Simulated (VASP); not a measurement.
Write the native input for VASP 6.6.1 that does the following.

* Task: single point
* Functional: PBE
* Potentials or basis: VASP PAW PBE potentials, release 64 (Zn, S)
* Cutoff: 400 eV
* k mesh: 6 × 6 × 1
* Occupations: gaussian, width 0.1 eV
* Spin: no spin polarisation
* Dipole correction: yes
* Further INCAR settings: ALGO = Normal; EDIFF = 1e-06; NBANDS = 16; NELMDL = -8

The structure of ZnS lies in POSCAR:

```
ZnS
1.0
    3.6053010000      0.0000000000      0.0000000000
   -1.8026510000      3.1222820000      0.0000000000
    0.0000000000      0.0000000000     18.0000000000
Zn S
1 1
Direct
    0.3333333300      0.6666666700      0.5000000000
    0.6666666700      0.3333333300      0.5260797800
```

The input as run:

INCAR

```
SYSTEM = ZnS
ALGO = Normal
DIPOL = 0.5 0.5 0.513
EDIFF = 1E-6
ENCUT = 400
GGA = PE
GGA_COMPAT = .FALSE.
IDIPOL = 3
ISIF = 2
ISMEAR = 0
LASPH = .TRUE.
LCHARG = .TRUE.
LDIPOL = .TRUE.
LELF = .TRUE.
LREAL = .FALSE.
LVACPOTAV = .TRUE.
LVHAR = .TRUE.
LWAVE = .FALSE.
NBANDS = 16
NELM = 120
NELMDL = -8
PREC = Accurate
SIGMA = 0.1
```

KPOINTS

```
k-points
0
G
  6 6 1
  0 0 0
```

Potentials or basis: VASP PAW PBE potentials, release 64 (Zn, S).

Command:

```sh
$ cat potpaw_PBE.64/Zn/POTCAR potpaw_PBE.64/S/POTCAR > POTCAR
$ mpirun -np 1 vasp_std > vasp.out
```

It gave:

* Largest force: 0.185 eV/Å
* Band gap on the k mesh: 2.73 eV

Run time: 40 s on 1 thread of Intel(R) Xeon(R) Platinum 8259CL CPU @ 2.50GHz (Skylake/Cascade Lake), with other jobs on the host, peak memory 0.23 GiB.
